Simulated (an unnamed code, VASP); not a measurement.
One calculation of C, two programs

```xyz
8
Lattice="6.2616 0.0000 0.0000 0.0000 6.2616 0.0000 0.0000 0.0000 2.5737" Properties=species:S:1:pos:R:3 pbc="T T T"
C     1.3613    5.8836    1.2869
C     4.9002    5.8836    0.0000
C     4.9002    0.3780    1.2869
C     5.8836    4.9002    0.0000
C     5.8836    1.3613    1.2869
C     1.3613    0.3780    0.0000
C     0.3780    1.3613    0.0000
C     0.3780    4.9002    1.2869
```

Alike in both runs: functional PBE; k mesh 6 × 6 × 14; occupations gaussian, width 0.1 eV; no spin polarisation.

The unnamed code relaxed the structure, and its values are those at the end. VASP's run is a single point on that final structure, the one shown.

|  | VASP | unnamed code |
| --- | --- | --- |
| version | VASP 6.6.1 | unnamed code |
| potentials or method | VASP PAW PBE potentials, release 64 (C_h) | scalar-relativistic, plane waves, PAW |
| plane-wave cutoff (eV) | 1300 | 420 |
| valence electrons in the cell | 32 | 32 |

```tsv
	VASP	unnamed code	unnamed code less VASP
gap on the k mesh at the Fermi level (eV)	none	none	-
pressure (GPa)	-0.1	0.0	+0.08
```

A gap of «none» marks a metal or a gap that the smearing closes. With one functional, cell and mesh, what is left measures potentials, basis and numerics.

Run times:

|  | unnamed code | VASP |
| --- | --- | --- |
| wall time | 121 s | not given |
| run on | 1 thread | 1 core |
| processor | Intel Xeon 6975P-C (Granite Rapids) | Intel Xeon 6975P-C (Granite Rapids) |
| launch command | `dft run input.yaml --threads 1 --pin off --max-ram 2560MiB --backend cpu --events-out ev --progress --plain --runs-dir out` | `mpirun -np 1 vasp_std > vasp.out` |

Each run was timed once on a shared host, so it is rough. The unnamed code's time covers its whole relaxation, of 19 steps. The unnamed code was a development build. These times show the scale of the cost.
